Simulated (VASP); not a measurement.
ScSnHg, 9 atoms in the cell. The typed cell holds 9 atoms: a = 7.323 Å, b = 7.323 Å, c = 4.487 Å, α = 90.00°, β = 90.00°, γ = 60.00°. 

* Program: VASP 6.6.1
* Task: single point
* Functional: PBE
* Potentials or basis: VASP PAW PBE potentials, release 64 (Sc_sv, Hg, Sn_d)
* Cutoff: 400 eV
* k mesh: 3 × 3 × 3
* Occupations: gaussian, width 0.1 eV
* Spin: no spin polarisation
* Dipole correction: no
* Further INCAR settings: ALGO = Normal; EDIFF = 1e-06; NBANDS = 66

Potentials or basis: VASP PAW PBE potentials, release 64 (Sc_sv, Hg, Sn_d).

Run with:

```console
$ cat potpaw_PBE.64/Sc_sv/POTCAR potpaw_PBE.64/Hg/POTCAR potpaw_PBE.64/Sn_d/POTCAR > POTCAR
$ mpirun -np 1 vasp_std > vasp.out
```

Hardware: 1 thread of Intel Xeon 8481C, on a shared host.

Problem. Estimate the wall time of this run.

Solution. It took 3.1 min on 1 thread of Intel Xeon 8481C, on a shared host, peak memory 0.31 GiB. Counts: scf iterations 16, k points 14.
